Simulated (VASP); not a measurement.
Wanted: the native input for a VASP 6.6.1 run.

- Task: single point
- Functional: LDA
- Potentials or basis: VASP PAW LDA potentials, release 64 (Mg)
- Cutoff: 500 eV
- k mesh: 3 × 3 × 2, shifted
- Occupations: methfessel-paxton, width 0.1 eV
- Spin: no spin polarisation
- Dipole correction: no
- Further INCAR settings: ALGO = Normal; EDIFF = 1e-06; NBANDS = 7; ISYM = -1

The structure of Mg lies in POSCAR:

```
Mg
1.0
    3.1604059131     -0.0283993129      0.0086710885
   -1.6047974830      2.6150884164     -0.0517949144
    0.0086555610     -0.0547032264      3.1328300102
Mg
1
Direct
    0.0000000000      0.0000000000      0.0000000000
```

One way to write it, as run:

INCAR

```
PREC     = Accurate       # precision mode
ENCUT    = 500            # plane-wave cutoff, eV
EDIFF    = 1E-6           # SCF threshold, eV
ISMEAR   = 1              # smearing method
SIGMA    = 0.1            # smearing width, eV
LREAL    = False          # projectors in reciprocal space
LASPH    = True           # aspherical terms in the spheres
NELM     = 120            # most SCF steps
ALGO     = Normal         # electronic algorithm
ISIF     = 2              # what is computed and relaxed
LWAVE    = False          # write WAVECAR
LCHARG   = False          # write CHGCAR
NBANDS   = 7              # bands
GGA_COMPAT= False        
ISYM     = -1
```

KPOINTS

```
explicit points
18
Reciprocal
  0.08333333   0.08333333   0.12500000 1
  0.08333333   0.08333333   0.62500000 1
  0.08333333   0.41666667   0.12500000 1
  0.08333333   0.41666667   0.62500000 1
  0.08333333   0.75000000   0.12500000 1
  0.08333333   0.75000000   0.62500000 1
  0.41666667   0.08333333   0.12500000 1
  0.41666667   0.08333333   0.62500000 1
  0.41666667   0.41666667   0.12500000 1
  0.41666667   0.41666667   0.62500000 1
  0.41666667   0.75000000   0.12500000 1
  0.41666667   0.75000000   0.62500000 1
  0.75000000   0.08333333   0.12500000 1
  0.75000000   0.08333333   0.62500000 1
  0.75000000   0.41666667   0.12500000 1
  0.75000000   0.41666667   0.62500000 1
  0.75000000   0.75000000   0.12500000 1
  0.75000000   0.75000000   0.62500000 1
```

Potentials or basis: VASP PAW LDA potentials, release 64 (Mg).

The run is started by

```sh
$ cat potpaw_LDA.64/Mg/POTCAR > POTCAR
$ mpirun -np 1 vasp_std > vasp.out
```

It gave:

```json
{
  "Pressure": "-1.0 GPa",
  "Band gap on the k mesh": "zero (bands 1 and 2 overlap by 1.38 eV)"
}
```

Caveat: the stress differs along the axes, from -8 to 4 GPa.

Run time: 4.3 s on 1 thread of Intel Xeon 8259CL, on a shared host, peak memory 0.12 GiB.
